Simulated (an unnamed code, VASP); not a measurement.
# Two plane-wave programs on ScBiO3

```xyz
10
Lattice="2.8565 1.6492 4.7689 -2.8565 1.6492 4.7689 0.0000 -3.2985 4.7689" Properties=species:S:1:pos:R:3 pbc="T T T"
Sc    0.0000    0.0000    3.1156
Sc    0.0000    0.0000   10.2689
Bi    0.0000    0.0000   -0.2782
Bi    0.0000    0.0000    6.8752
O    -1.2286    2.0322    6.5816
O    -1.6280    0.3830    8.9660
O     1.1456    1.2184    8.9660
O     2.3742    0.0479    6.5816
O    -1.1456   -2.0801    6.5816
O     0.4823   -1.6013    8.9660
```

Change from the starting cell: polar distortion scaled by 0.40.

Alike in both runs: task single point; functional LDA; k mesh 6 × 6 × 6; no spin polarisation.

|  | VASP | unnamed code |
| --- | --- | --- |
| version | VASP 6.6.1 | unnamed code |
| potentials or method | VASP PAW LDA potentials, release 64 (Sc_sv, Bi_d, O), cutoff 600 eV | scalar-relativistic, plane waves, PAW |
| occupations | gaussian, width 0.01 eV | fixed |
| valence electrons in the cell | 88 | 88 |

|  | VASP | unnamed code | unnamed code less VASP |
| --- | --- | --- | --- |
| gap on the k mesh at the Fermi level (eV) | 2.30 | 2.31 | +0.017 |
| least direct gap on the mesh (eV) | 2.34 | 2.36 | +0.021 |
| pressure (GPa) | -9.1 | -9.9 | -0.73 |
| traceless stress, the component that is largest in VASP (GPa) | -1.66 | -1.51 | +0.153 |
| rms of the force components (eV/Å) | 0.363 | 0.361 | -0.0018 |

The unnamed code warns that its potentials were made for another functional, while VASP's fit it. LDA's correlation is that of Perdew and Zunger in VASP and of Perdew and Wang (1992) in the unnamed code. Atom by atom the forces differ by 0.007 eV/Å (rms over components).

Spin-orbit coupling is off throughout.

How long it took:

|  | VASP | unnamed code |
| --- | --- | --- |
| wall time | not given | 11 s |
| run on | 1 core | 8 threads |
| processor | Intel Xeon 8259CL | Intel Xeon Platinum 8124M (Skylake/Cascade Lake) |
| launch command | `mpirun -np 1 vasp_std > vasp.out` | `dft run input.yaml --threads 8 --pin off --max-ram 22528MiB --backend cpu --events-out ev --progress --plain --runs-dir out` |

Each time is that of a single run on a shared host, so it is rough. A run may also have computed things that aren't shown. The unnamed code was a development build. These times show the scale of the cost.
